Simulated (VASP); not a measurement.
Wanted: the native input for a VASP 6.6.1 run.

```yaml
Task: single point
Functional: PBEsol
Potentials_or_basis: VASP PAW PBE potentials, release 64 (Cr_sv, N)
Cutoff: 700 eV
k_mesh: 6 × 5 × 8
Occupations: fermi-dirac, width 0.05 eV
Spin: collinear spin, ferromagnetic start
Starting_moments: "[1.5, 1.5, 0.0, 0.0, 0.0, 0.0] μB"
Fixed_moment: 3 μB
Dipole_correction: no
Further_INCAR_settings: ALGO = Normal; EDIFF = 1e-06; NBANDS = 37
```

The structure of CrN2 lies in POSCAR:

```
CrN2
1.0
    3.9017860000      0.0000000000      0.0000000000
    0.0000000000      4.8095120000      0.0000000000
    0.0000000000      0.0000000000      2.7841700000
Cr N
2 4
Direct
    0.0000000000      0.0000000000      0.0000000000
    0.5000000000      0.5000000000      0.5000000000
    0.8661700000      0.5887750000      0.0000000000
    0.1338300000      0.4112250000      0.0000000000
    0.3661700000      0.9112250000      0.5000000000
    0.6338300000      0.0887750000      0.5000000000
```

These files were run (other wordings do the same):

INCAR

```
SYSTEM = CrN2
  PREC = Accurate
  ENCUT = 700
  EDIFF = 1E-6
  ISMEAR = -1
  SIGMA = 0.05
  LREAL = .False.
  LASPH = .True.
  NELM = 200
  ALGO = Normal
  ISIF = 2
  LWAVE = .False.
  LCHARG = .False.
  ISPIN = 2
  MAGMOM = 1.5 1.5 0 0 0 0
  LORBIT = 11
  NUPDOWN = 3.0
  LMAXMIX = 4
  GGA = PS
  NBANDS = 37
  GGA_COMPAT = .False.
```

KPOINTS

```
regular mesh
0
Gamma
  6 5 8
  0 0 0
```

Potentials or basis: VASP PAW PBE potentials, release 64 (Cr_sv, N).

Launch:

```bash
$ cat potpaw_PBE.64/Cr_sv/POTCAR potpaw_PBE.64/N/POTCAR > POTCAR
$ mpirun -np 1 vasp_std > vasp.out
```

It gave:

| Property | Result |
| --- | --- |
| Pressure | -13.5 GPa |
| Largest force | 0.190 eV/Å |
| Net moment | 3.00 μB per cell |
| Site moments | Cr +1.56; N -0.11 μB |
| Valence electrons inside the program's atomic spheres | Cr 11.69; N 3.71 |

Caveat: the cell stands under tension; the PAW data sets were made with another functional, which shifts forces and pressure a little; the total moment is fixed, so each spin has its own Fermi level and the state may be an excited one; the run started ferromagnetic, and an antiferromagnetic order may lie lower in energy.

Run time: 8 min on 1 thread of Intel(R) Xeon(R) Platinum 8259CL CPU @ 2.50GHz (Skylake/Cascade Lake) (shared host), peak memory 0.38 GiB.
